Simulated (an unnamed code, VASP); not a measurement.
# Si3N4: VASP beside the unnamed code

File INCAR:

```
SYSTEM = Si3N4
ALGO = Normal
EDIFF = 1E-7
ENCUT = 520
GGA = PE
ISIF = 2
ISMEAR = -1
LASPH = .True.
LCHARG = .False.
LREAL = Auto
LWAVE = .False.
NBANDS = 84
NELM = 60
PREC = Accurate
SIGMA = 0.02
```

Contents of KPOINTS:

```
k-points
0
Gamma
  6 6 4
  0 0 0
```

File POSCAR:

```
Si3N4
1.0
    7.7523295384      0.0000000000      0.0000000000
   -3.8761647692      6.7137143188      0.0000000000
    0.0000000000      0.0000000000      5.6193093832
Si N
12 16
Direct
    0.0820409081      0.5695713112      0.1963076213
    0.4875304031      0.9179590919      0.1963076213
    0.9137212673      0.1671593706      0.9884820890
    0.5695713112      0.0820409081      0.6963076213
    0.0862787327      0.2534381033      0.4884820890
    0.1671593706      0.9137212673      0.4884820890
    0.4304286888      0.5124695969      0.1963076213
    0.7465618967      0.8328406294      0.4884820890
    0.9179590919      0.4875304031      0.6963076213
    0.5124695969      0.4304286888      0.6963076213
    0.8328406294      0.7465618967      0.9884820890
    0.2534381033      0.0862787327      0.9884820890
    0.3446659961      0.3902117556      0.4690321716
    0.0455457595      0.6553340039      0.4690321716
    0.3902117556      0.3446659961      0.9690321716
    0.6097882444      0.9544542405      0.4690321716
    0.0000000000      0.0000000000      0.9891472496
    0.9965865239      0.3148100526      0.7349236956
    0.0000000000      0.0000000000      0.4891472496
    0.6666666667      0.3333333333      0.6407436978
    0.6817764713      0.6851899474      0.2349236956
    0.6553340039      0.0455457595      0.9690321716
    0.9544542405      0.6097882444      0.9690321716
    0.3333333333      0.6666666667      0.1407436978
    0.0034134761      0.3182235287      0.2349236956
    0.3182235287      0.0034134761      0.7349236956
    0.6851899474      0.6817764713      0.7349236956
    0.3148100526      0.9965865239      0.2349236956
```

Input for the unnamed code:

```yaml
crystal:
  lattice:
    - [7.7523295384, 0.0, 0.0]
    - [-3.8761647692, 6.7137143188, 0.0]
    - [0.0, 0.0, 5.6193093832]
  atoms:
    - { symbol: Si, position: [0.0820409081, 0.5695713112, 0.1963076213] }
    - { symbol: Si, position: [0.4875304031, 0.9179590919, 0.1963076213] }
    - { symbol: Si, position: [0.9137212673, 0.1671593706, 0.988482089] }
    - { symbol: Si, position: [0.5695713112, 0.0820409081, 0.6963076213] }
    - { symbol: Si, position: [0.0862787327, 0.2534381033, 0.488482089] }
    - { symbol: Si, position: [0.1671593706, 0.9137212673, 0.488482089] }
    - { symbol: Si, position: [0.4304286888, 0.5124695969, 0.1963076213] }
    - { symbol: Si, position: [0.7465618967, 0.8328406294, 0.488482089] }
    - { symbol: Si, position: [0.9179590919, 0.4875304031, 0.6963076213] }
    - { symbol: Si, position: [0.5124695969, 0.4304286888, 0.6963076213] }
    - { symbol: Si, position: [0.8328406294, 0.7465618967, 0.988482089] }
    - { symbol: Si, position: [0.2534381033, 0.0862787327, 0.988482089] }
    - { symbol: "N", position: [0.3446659961, 0.3902117556, 0.4690321716] }
    - { symbol: "N", position: [0.0455457595, 0.6553340039, 0.4690321716] }
    - { symbol: "N", position: [0.3902117556, 0.3446659961, 0.9690321716] }
    - { symbol: "N", position: [0.6097882444, 0.9544542405, 0.4690321716] }
    - { symbol: "N", position: [0.0, 0.0, 0.9891472496] }
    - { symbol: "N", position: [0.9965865239, 0.3148100526, 0.7349236956] }
    - { symbol: "N", position: [0.0, 0.0, 0.4891472496] }
    - { symbol: "N", position: [0.6666666667, 0.3333333333, 0.6407436978] }
    - { symbol: "N", position: [0.6817764713, 0.6851899474, 0.2349236956] }
    - { symbol: "N", position: [0.6553340039, 0.0455457595, 0.9690321716] }
    - { symbol: "N", position: [0.9544542405, 0.6097882444, 0.9690321716] }
    - { symbol: "N", position: [0.3333333333, 0.6666666667, 0.1407436978] }
    - { symbol: "N", position: [0.0034134761, 0.3182235287, 0.2349236956] }
    - { symbol: "N", position: [0.3182235287, 0.0034134761, 0.7349236956] }
    - { symbol: "N", position: [0.6851899474, 0.6817764713, 0.7349236956] }
    - { symbol: "N", position: [0.3148100526, 0.9965865239, 0.2349236956] }
kpoints:
  mp_grid: { grid: [6, 6, 4] }
  band_path:
    path:
      - [[0.0, 0.0, 0.0], [0.5, -1.169697392732e-17, -1.378363317261e-18], [0.3333333333333, 0.3333333333333, -1.127748621412e-18], [0.0, 0.0, 0.0], [-3.801054302883e-35, 6.380705902879e-35, 0.5], [0.5, -1.133923162727e-17, 0.5], [0.3333333333333, 0.3333333333333, 0.5], [-3.801054302883e-35, 6.380705902879e-35, 0.5]]
      - [[0.5, -1.133923162727e-17, 0.5], [0.5, -1.169697392732e-17, -1.378363317261e-18]]
      - [[0.3333333333333, 0.3333333333333, 0.5], [0.3333333333333, 0.3333333333333, -1.127748621412e-18], [0.3333333333333, 0.3333333333333, -0.5]]
    npoints: 10
hamiltonian:
  xc: pbe
scf:
  occupations: { method: fermi_dirac, width: 0.02 }
  n_extra_bands: 11
output:
  forces: true
  stress: true
  eigenvalues: true
```

Alike in both runs: task single point; functional PBE; k mesh 6 × 6 × 4; occupations fermi-dirac, width 0.02 eV; no spin polarisation.

|  | VASP | unnamed code |
| --- | --- | --- |
| version | VASP 6.6.1 | unnamed code |
| potentials or method | VASP PAW PBE potentials, release 64 (Si, N) | plane waves, PAW |
| plane-wave cutoff (eV) | 520 | 420 |
| valence electrons in the cell | 128 | 128 |

The unnamed code gave:

```
gap on the k mesh at the Fermi level (eV)                     : 4.73
pressure (GPa)                                                : 5.6
traceless stress, the component that is largest in VASP (GPa) : 0.09
rms of the force components (eV/Å)                            : 0.044
```

**Question.** What did VASP give for the same quantities?

**Answer.** gap on the k mesh at the Fermi level (eV): 4.72; pressure (GPa): 5.4; traceless stress, the component that is largest in VASP (GPa): 0.06; rms of the force components (eV/Å): 0.041.

Atom by atom the forces differ by 0.004 eV/Å (rms over components).

Time and hardware:

- unnamed code: 6.2 s of wall time on 1 NVIDIA H100 GPU, with 4 threads of an AMD EPYC 7R13 (Zen 3).

Each time is that of a single run on a host shared with other jobs, which can slow it. A run may also have computed things that aren't shown. The unnamed code was a development build. These times show the scale of the cost.
